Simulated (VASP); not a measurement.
# MnS (Fm-3m) in VASP: settings compared

MnS is run at these levels: PBE exchange alone, RPBE; tasks: single point.

Program: VASP 6.6.1. These are calculated values, not measurements. Logs are shortened: lines on timing, memory, paths and dates and some standing lists are left out, and cuts for length are marked.

**1. The cell of the first run**

Symmetry: Fm-3m, No. 225, cubic system. Conventional cell: a = 5.103 Å, b = 5.103 Å, c = 5.103 Å, α = 90.00°, β = 90.00°, γ = 90.00°. Within 3.4 Å of Mn (site symmetry m-3m) lie 6 S at 2.55 Å. Within 3.4 Å of S (site symmetry m-3m) lie 6 Mn at 2.55 Å.

**2. Single point, PBE exchange alone, collinear spin, ferromagnetic start**

INCAR reads:

```
  PREC = Accurate
  ENCUT = 520
  EDIFF = 1E-7
  ISMEAR = -1
  SIGMA = 0.05
  LREAL = False
  LASPH = True
  NELM = 150
  ALGO = Normal
  ISIF = 2
  LWAVE = False
  LCHARG = True
  ISPIN = 2
  MAGMOM = 4 0
  LORBIT = 11
  LMAXMIX = 4
  GGA = PE
  ALDAC = 0.0
  AGGAC = 0.0
  LELF = True
  LVHAR = True
  NBANDS = 20
```

KPOINTS reads:

```
regular mesh
0
Gamma
  9 9 9
```

POSCAR reads:

```
MnS
1.0
    0.0000000000      2.5513320201      2.5513320201
    2.5513320201      0.0000000000      2.5513320201
    2.5513320201      2.5513320201      0.0000000000
Mn S
1 1
Direct
    0.0000000000      0.0000000000      0.0000000000
    0.5000000000      0.5000000000      0.5000000000
```

Potentials or basis: VASP PAW PBE potentials, release 64 (Mn_pv, S).

Run with:

```
> cat potpaw_PBE.64/Mn_pv/POTCAR potpaw_PBE.64/S/POTCAR > POTCAR
> mpirun -np 1 vasp_std > vasp.out
```

OUTCAR:

```text
PREC = Accurate
   ENCUT = 520
   EDIFF = 1E-7
   ISMEAR = -1
   LREAL = False
   LASPH = True
   NELM = 150
   ISIF = 2
   ISPIN = 2
   LORBIT = 11
   GGA = PE

 ion  position               nearest neighbor table
   1  0.000  0.000  0.000-   2 2.55   2 2.55   2 2.55   2 2.55   2 2.55   2 2.55
   2  0.500  0.500  0.500-   1 2.55   1 2.55   1 2.55   1 2.55   1 2.55   1 2.55

  LATTYP: Found a face centered cubic cell.
 ALAT       =     5.1026640402

  Lattice vectors:

 A1 = (   0.0000000000,   2.5513320201,   2.5513320201)
 A2 = (   2.5513320201,   0.0000000000,   2.5513320201)
 A3 = (   2.5513320201,   2.5513320201,   0.0000000000)

Analysis of symmetry for initial positions (statically):
=====================================================================
 Subroutine PRICEL returns:
 Original cell was already a primitive cell.

 Routine SETGRP: Setting up the symmetry group for a
 face centered cubic supercell.

 Subroutine GETGRP returns: Found 48 space group operations
 (whereof 48 operations were pure point group operations)
 out of a pool of 48 trial point group operations.

The static configuration has the point symmetry O_h .

Analysis of symmetry for dynamics (positions and initial velocities):
=====================================================================
 Subroutine PRICEL returns:
 Original cell was already a primitive cell.

 Routine SETGRP: Setting up the symmetry group for a
 face centered cubic supercell.

 Subroutine GETGRP returns: Found 48 space group operations
 (whereof 48 operations were pure point group operations)
 out of a pool of 48 trial point group operations.

The dynamic configuration has the point symmetry O_h .

Analysis of structural, dynamic, and magnetic symmetry:
=====================================================================
 Subroutine PRICEL returns:
 Original cell was already a primitive cell.

 Routine SETGRP: Setting up the symmetry group for a
 face centered cubic supercell.

 Subroutine GETGRP returns: Found 48 space group operations
 (whereof 48 operations were pure point group operations)
 out of a pool of 48 trial point group operations.

The overall configuration has the point symmetry O_h .

 Subroutine INISYM returns: Found 48 space group operations
 (whereof 48 operations are pure point group operations),
 and found     1 'primitive' translations

----------------------------------------------------------------------------------------

                                     Primitive cell

  volume of cell :      33.2147

  direct lattice vectors                    reciprocal lattice vectors
     0.000000000  2.551332020  2.551332020    -0.195976061  0.195976061  0.195976061
     2.551332020  0.000000000  2.551332020     0.195976061 -0.195976061  0.195976061
     2.551332020  2.551332020  0.000000000     0.195976061  0.195976061 -0.195976061

  length of vectors
     3.608128345  3.608128345  3.608128345     0.339440495  0.339440495  0.339440495

  position of ions in fractional coordinates (direct lattice)
     0.000000000  0.000000000  0.000000000
     0.500000000  0.500000000  0.500000000

  ion indices of the primitive-cell ions
   primitive index   ion index
                 1           1
                 2           2

----------------------------------------------------------------------------------------

 KPOINTS: regular mesh

Automatic generation of k-mesh.
 Grid dimensions read from file:
 generate k-points for:    9    9    9

 Generating k-lattice:

  Cartesian coordinates                     Fractional coordinates (reciprocal lattice)
    -0.021775118  0.021775118  0.021775118     0.111111111  0.000000000  0.000000000
     0.021775118 -0.021775118  0.021775118     0.000000000  0.111111111  0.000000000
     0.021775118  0.021775118 -0.021775118     0.000000000  0.000000000  0.111111111

  Length of vectors
     0.037715611  0.037715611  0.037715611

  Shift w.r.t. Gamma in fractional coordinates (k-lattice)
     0.000000000  0.000000000  0.000000000

 Subroutine IBZKPT returns following result:
 ===========================================

 Found     35 irreducible k-points:

 Following reciprocal coordinates:
            Coordinates               Weight
  0.000000  0.000000  0.000000      1.000000
  0.111111  0.000000  0.000000      8.000000
  0.222222  0.000000  0.000000      8.000000
  0.333333  0.000000  0.000000      8.000000
  0.444444  0.000000  0.000000      8.000000
  0.111111  0.111111  0.000000      6.000000
[... 16 lines left out ...]
 -0.333333  0.333333  0.000000     12.000000
  0.444444  0.444444  0.000000      6.000000
 [... further k-points ...]
   k-points           NKPTS =     35   k-points in BZ     NKDIM =     35   number of bands    NBANDS=     20
   number of dos      NEDOS =    301   number of ions     NIONS =      2
   total plane-waves  NPLWV =  21952
   dimension x,y,z NGX =    28 NGY =   28 NGZ =   28
   dimension x,y,z NGXF=    56 NGYF=   56 NGZF=   56
   ions per type =               1   1
   NGX,Y,Z   is equivalent  to a cutoff of  12.90, 12.90, 12.90 a.u.
   NGXF,Y,Z  is equivalent  to a cutoff of  25.80, 25.80, 25.80 a.u.
 SYSTEM =  unknown system
   PREC   = accura    normal or accurate (medium, high low for compatibility)
   ISTART =      0    job   : 0-new  1-cont  2-samecut
   ICHARG =      2    charge: 1-file 2-atom 10-const
   ISPIN  =      2    spin polarized calculation?
   LNONCOLLINEAR =      F non collinear calculations
   LSORBIT =      F    spin-orbit coupling
   LASPH  =      T    aspherical Exc in radial PAW
   ENCUT  =  520.0 eV  38.22 Ry    6.18 a.u.   6.71  6.71  6.71*2*pi/ulx,y,z
   NELM   =    150;   NELMIN=  2; NELMDL= -5     # of ELM steps
   EDIFF  = 0.1E-06   stopping-criterion for ELM
   LREAL  =      F    real-space projection
   EDIFFG = 0.1E-05   stopping-criterion for IOM
   NSW    =      0    number of steps for IOM
   IBRION =     -1    ionic relax: 0-MD 1-quasi-New 2-CG
   NFREE  =      0    steps in history (QN), initial steepest desc. (CG)
   ISIF   =      2    stress and relaxation
   ISYM   =      2    0-nonsym 1-usesym 2-fastsym
   POTIM  = 0.5000    time-step for ionic-motion
   TEBEG  =    0.0;   TEEND  =   0.0 temperature during run
   PSTRESS=    0.0 pullay stress
   NELECT =      19.0000    total number of electrons
   NUPDOWN=      -1.0000    fix difference up-down
   EMIN   =  10.00;   EMAX   =-10.00  energy-range for DOS
   EFERMI =   0.00;   METHOD = LEGACY
   ISMEAR =    -1;   SIGMA  =   0.05  broadening in eV -4-tet -1-fermi 0-gaus
   EFERMI_NEDOS =   21; number of points for ismear=-14 and -15
   IALGO  =     38    algorithm
   IMIX   =      4    mixing-type and parameters
     AMIX     =   0.40;   BMIX     =  1.00
     AMIX_MAG =   1.60;   BMIX_MAG =  1.00
  volume/ion in A,a.u.               =      16.61       112.07
  Fermi-wavevector in a.u.,A,eV,Ry     =   1.358988  2.568116 25.127909  1.846849
  Thomas-Fermi vector in A             =   2.485775
   LORBIT       =     11    0 simple, 1 ext, 2 COOP (PROOUT), +10 PAW based schemes
   GGA     = PE    functional components
   LHFCALC =     F    Hartree Fock is set to
   AEXX    =    0.0000 exact exchange contribution
   IVDW    =     0    specifies the selected vdW correction
   LEPSILON=     F    determine dielectric tensor
   LRPA    =     F    only Hartree local field effects (RPA)
 spin polarized calculation
  energy-cutoff  :      520.00
  volume of cell :       33.21
 maximum number of plane-waves:       914
   NGX = 13   NGY = 13   NGZ = 13

 number of electron      19.0000008 magnetization       4.7444647

 Free energy of the ion-electron system (eV)
  ---------------------------------------------------
  ext. energy  EPLUGINS =         0.00000000
  ---------------------------------------------------
  free energy    TOTEN  =       -11.76146499 eV

  energy without entropy =      -11.75559306  energy(sigma->0) =      -11.75852902

 E-fermi :   8.9540     XC(G=0):  -9.2165

 val. band max:        8.9261812501   @ k =  -0.3333   0.2222   0.0000
 cond. band min:       9.0536523894   @ k =   0.4444   0.3333   0.1111
 fundamental gap:      0.1274711394
 Fermi energy:         8.9540436616

 spin component 1

 k-point     1 :       0.0000    0.0000    0.0000
  band No.  band energies     occupation
      1     -41.9979      1.00000
      2     -41.9979      1.00000
      3     -41.9979      1.00000
      4      -6.0923      1.00000
      5       5.1753      1.00000
      6       5.1753      1.00000
[... 12 lines left out ...]
     19      20.9405      0.00000
     20      21.5041      0.00000

 k-point     2 :       0.1111    0.0000    0.0000
  band No.  band energies     occupation
      1     -41.9992      1.00000
      2     -41.9981      1.00000
      3     -41.9981      1.00000
      4      -5.9560      1.00000
      5       4.8870      1.00000
      6       4.9144      1.00000
[... 12 lines left out ...]
     19      20.7658      0.00000
     20      22.0794      0.00000

 k-point     3 :       0.2222    0.0000    0.0000
  band No.  band energies     occupation
      1     -42.0024      1.00000
      2     -41.9986      1.00000
      3     -41.9986      1.00000
      4      -5.5759      1.00000
      5       3.7747      1.00000
      6       4.3481      1.00000
[... 12 lines left out ...]
     19      20.7080      0.00000
     20      24.5718      0.00000

 k-point     4 :       0.3333    0.0000    0.0000
  band No.  band energies     occupation
      1     -42.0061      1.00000
      2     -41.9991      1.00000
      3     -41.9991      1.00000
      4      -5.0581      1.00000
      5       2.4350      1.00000
      6       3.8987      1.00000
[... 429 lines left out ...]
 k-point    23 :      -0.3333    0.3333    0.0000
  band No.  band energies     occupation
      1     -42.0053      1.00000
      2     -42.0051      1.00000
      3     -42.0007      1.00000
      4      -4.4170      1.00000
      5       2.5456      1.00000
      6       3.1820      1.00000
[... 12 lines left out ...]
     19      26.0349      0.00000
     20      27.2565      0.00000

 k-point    24 :       0.4444    0.4444    0.0000
  band No.  band energies     occupation
      1     -42.0076      1.00000
      2     -42.0020      1.00000
      3     -42.0020      1.00000
      4      -4.5418      1.00000
      5       2.6474      1.00000
      6       4.6438      1.00000
[... 12 lines left out ...]
     19      23.8486      0.00000
     20      23.8486      0.00000

 [... further k-points ...]

 spin component 2

 k-point     1 :       0.0000    0.0000    0.0000
  band No.  band energies     occupation
      1     -36.9205      1.00000
      2     -36.9205      1.00000
      3     -36.9205      1.00000
      4      -5.6728      1.00000
      5       7.2315      1.00000
      6       7.2315      1.00000
[... 12 lines left out ...]
     19      22.2359      0.00000
     20      23.6736      0.00000

 k-point     2 :       0.1111    0.0000    0.0000
  band No.  band energies     occupation
      1     -36.9223      1.00000
      2     -36.9208      1.00000
      3     -36.9207      1.00000
      4      -5.5443      1.00000
      5       6.3537      1.00000
      6       6.8513      1.00000
[... 12 lines left out ...]
     19      21.5379      0.00000
     20      23.8488      0.00000

 k-point     3 :       0.2222    0.0000    0.0000
  band No.  band energies     occupation
      1     -36.9268      1.00000
      2     -36.9214      1.00000
      3     -36.9213      1.00000
      4      -5.1883      1.00000
      5       4.7832      1.00000
      6       6.2204      1.00000
[... 12 lines left out ...]
     19      22.2150      0.00000
     20      25.4353      0.00000

 k-point     4 :       0.3333    0.0000    0.0000
  band No.  band energies     occupation
      1     -36.9319      1.00000
      2     -36.9220      1.00000
      3     -36.9220      1.00000
      4      -4.7115      1.00000
      5       3.3502      1.00000
      6       5.7206      1.00000
[... 429 lines left out ...]
 k-point    23 :      -0.3333    0.3333    0.0000
  band No.  band energies     occupation
      1     -36.9307      1.00000
      2     -36.9303      1.00000
      3     -36.9242      1.00000
      4      -4.0918      1.00000
      5       3.5166      1.00000
      6       3.9332      1.00000
[... 12 lines left out ...]
     19      27.1745      0.00000
     20      28.5306      0.00000

 k-point    24 :       0.4444    0.4444    0.0000
  band No.  band energies     occupation
      1     -36.9337      1.00000
      2     -36.9260      1.00000
      3     -36.9260      1.00000
      4      -4.1757      1.00000
      5       3.2389      1.00000
      6       5.6786      1.00000
[... 12 lines left out ...]
     19      24.5254      0.00000
     20      24.5254      0.00000

 [... further k-points ...]

------------------------ aborting loop because EDIFF is reached ----------------------------------------

  FORCE on cell =-STRESS in cart. coord.  units (eV):
  Direction    XX          YY          ZZ          XY          YZ          ZX
  --------------------------------------------------------------------------------------
  -------------------------------------------------------------------------------------
  Total        3.8268794      3.8268794      3.8268794      0.0000000      0.0000000      0.0000000
  in kB      184.5969077    184.5969077    184.5969077      0.0000000      0.0000000      0.0000000
  external PRESSURE =     184.5969077 kB  Pullay stress =       0.0000000 kB

 VOLUME and BASIS-vectors are now :
 -----------------------------------------------------------------------------
  energy-cutoff  :      520.00
  volume of cell :       33.21
      direct lattice vectors                 reciprocal lattice vectors
     0.000000000  2.551332020  2.551332020    -0.195976061  0.195976061  0.195976061
     2.551332020  0.000000000  2.551332020     0.195976061 -0.195976061  0.195976061
     2.551332020  2.551332020  0.000000000     0.195976061  0.195976061 -0.195976061

 POSITION                                       TOTAL-FORCE (eV/Angst)
 -----------------------------------------------------------------------------------
      0.00000      0.00000      0.00000        -0.000000      0.000000      0.000000
      2.55133      2.55133      2.55133         0.000000     -0.000000      0.000000
 -----------------------------------------------------------------------------------
    total drift:                               -0.000000      0.000000      0.000000

  FREE ENERGIE OF THE ION-ELECTRON SYSTEM (eV)
  ---------------------------------------------------
  free  energy   TOTEN  =       -11.7614649855 eV

  energy  without entropy=      -11.7555930582  energy(sigma->0) =      -11.75852902

 total charge

# of ion       s       p       d       tot
------------------------------------------
    1        0.231   6.188   4.954  11.373
    2        1.338   2.471   0.000   3.809
--------------------------------------------------
tot          1.568   8.659   4.954  15.181

 magnetization (x)

# of ion       s       p       d       tot
------------------------------------------
    1        0.059   0.048   4.191   4.299
    2        0.025   0.072   0.000   0.097
--------------------------------------------------
tot          0.085   0.120   4.191   4.396
```

Run time: 93 s. Hardware: 1 thread of Oxide Virtual Turin-like, shared host; peak memory 0.16 GiB.

Results:

```yaml
Free_energy: -11.7615 eV
Pressure: 18.5 GPa
Net_moment: 4.74 μB per cell
Site_moments: Mn +4.30; S +0.10 μB
Valence_electrons_inside_the_program's_atomic_spheres: Mn 11.37; S 3.81
```

Levels at points of the mesh, in eV from the Fermi level:
Spin up:
| k point | band 10 | band 11 | band 12 | band 13 | band 14 | band 15 |
| --- | --- | --- | --- | --- | --- | --- |
| (0.00, 0.00, 0.00) | -2.03 | -2.03 | -2.03 | 2.19 | 8.72 | 8.72 |
Spin down:
```csv
k point,band 3,band 4,band 5,band 6,band 7,band 8,band 9,band 10,band 11,band 12
"(0.00, 0.00, 0.00)",-45.87,-14.63,-1.72,-1.72,-1.72,0.39,0.39,0.39,0.43,0.43
```

Caveat: the cell stands under pressure; a cell with one magnetic atom can't hold antiferromagnetic order, which such compounds often take; semilocal functionals often make such compounds metallic where correlation or magnetic order opens a gap, which also shifts bond lengths.

[end of part 1 of 2]
